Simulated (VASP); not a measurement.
# ZrC: single point with PBEsol

Crystal: ZrC.

```
Zr C
1.0
     0.00000    2.33448    2.33448
     2.33448    0.00000    2.33448
     2.33448    2.33448    0.00000
Zr C
1 1
Cartesian
  2.3345 2.3345 2.3345
  0.0000 0.0000 0.0000
```

| Item | Value |
| --- | --- |
| Program | VASP 6.6.1 |
| Task | single point |
| Functional | PBEsol |
| Potentials or basis | VASP PAW PBE potentials, release 64 (Zr_sv, C) |
| Cutoff | 600 eV |
| k mesh | 12 × 12 × 12 |
| Occupations | gaussian, width 0.05 eV |
| Spin | no spin polarisation |

* Pressure: 0.4 GPa
* Band gap on the k mesh: zero (bands 8 and 9 overlap by 1.33 eV)

Levels at points of the mesh, in eV from the Fermi level:
| k point | band 5 | band 6 | band 7 | band 8 | band 9 | band 10 | band 11 | band 12 |
| --- | --- | --- | --- | --- | --- | --- | --- | --- |
| (0.00, 0.00, 0.00) | -11.43 | 0.88 | 0.88 | 0.88 | 0.99 | 0.99 | 0.99 | 2.79 |
| (0.50, 0.00, 0.00) | -8.20 | -5.49 | -3.08 | -3.08 | 4.53 | 4.53 | 5.39 | 6.49 |
| (0.50, 0.50, 0.00) | -10.26 | -2.10 | -1.96 | 0.02 | 0.02 | 4.50 | 5.75 | 5.75 |

Wall time 53 s on 1 thread of Intel Xeon 8481C (shared host), peak memory 0.18 GiB.

Caveat: the PAW data sets were made with another functional, which shifts forces and pressure a little.
